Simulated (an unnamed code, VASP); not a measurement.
# Ni in VASP and in the unnamed code

```
Ni
1.0
    -1.37166    1.37166    1.37166
     1.37166   -1.37166    1.37166
     1.37166    1.37166   -1.37166
Ni
1
Direct
  0.00000 0.00000 0.00000
```

Alike in both runs: task single point; functional PBE; k mesh 22 × 22 × 22; occupations gaussian, width 0.1 eV; collinear spin.

```csv
,VASP,unnamed code
version,VASP 6.6.1,unnamed code
potentials or method,"VASP PAW PBE potentials, release 64 (Ni)","scalar-relativistic, plane waves, PAW"
plane-wave cutoff (eV),520,420
valence electrons in the cell,10,18
```

VASP gave:

* gap on the k mesh at the Fermi level (eV): none
* pressure (GPa): 13.4
* net moment per atom (μB): 0.51
* size of the moment on the site where the two differ most (μB): 0.51

Which values does the unnamed code return?

gap on the k mesh at the Fermi level (eV): none; pressure (GPa): 13.8; net moment per atom (μB): 0.51; size of the moment on the site where the two differ most (μB): 0.54.

Site moments also hang on the region over which each program counts them. A gap of «none» marks a metal or a gap that the smearing closes. The functional is the same, so the differences come from potentials, cutoffs and numerics. VASP's potentials hold 10 valence electrons a cell and the unnamed code's 18, so a difference there can come from the potentials and not from the codes.

How long it took:

- unnamed code: 10 s of wall time on 1 thread of an Arm Neoverse V2, started by `dft run input.yaml --threads 1 --pin off --max-ram 2560MiB --backend cpu --events-out ev --progress --plain --runs-dir out`.

Each time is that of a single run on a shared host, so it is rough. A time includes anything else that the run computed. The unnamed code was a development build. These times show the scale of the cost.
